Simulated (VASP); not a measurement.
Runs of VASP 6.6.1 on CmSi2. The structure is that of space group Fm-3m (No. 225), or close to it. The cells are those of the table. 

| cell | k mesh | k mesh for the DOS | occupations for the DOS | gap on the mesh (eV) | pressure (GPa) | moment (μB) |
| --- | --- | --- | --- | --- | --- | --- |
| a = 4.725 Å, angles 60.0°, 3 atoms | 8 × 8 × 8 | 12 × 12 × 12 | tetrahedron | - | - | 7.09 |
| a = 4.719 Å, angles 60.0°, 3 atoms | 8 × 8 × 8 | - | - | none | (b) | 7.09 |
| a = 4.757 Å, angles 60.0°, 3 atoms | 8 × 8 × 8 | - | - | none | -1.1 | (a) |
| a = 4.713 Å, angles 60.0°, 3 atoms | 6 × 6 × 6 | - | - | none | 0.1 | 7.03 |

Alike in all rows: task single point; level PBE+U; potentials or basis VASP PAW PBE potentials, release 64 (Cm, Si); spin collinear; Cm f U = 4.0 eV; cutoff (eV) 520; smearing gaussian 0.05 eV.

Problem. Fill in the values left out.

Solution. (a) 7.07; (b) 0.0.

Caveats: the magnetic or orbital state may not be the lowest; spin-orbit coupling is left out, which moves the levels of the heavy elements; the U is typed as a test and isn't derived for this compound.

A k mesh can miss the band edges, and the runs leave out spin-orbit coupling on Cm.

A gap of «none» marks levels without a gap at the run's occupations.

Timing: 4 timed runs behind this (inputs of 3 atoms) took 1.7 to 6.3 min of wall time each, on one MPI rank of Intel Xeon Platinum 8559C (Emerald Rapids). Launch command: `mpirun -np 1 vasp_std > vasp.out`. The hosts were shared with other jobs.
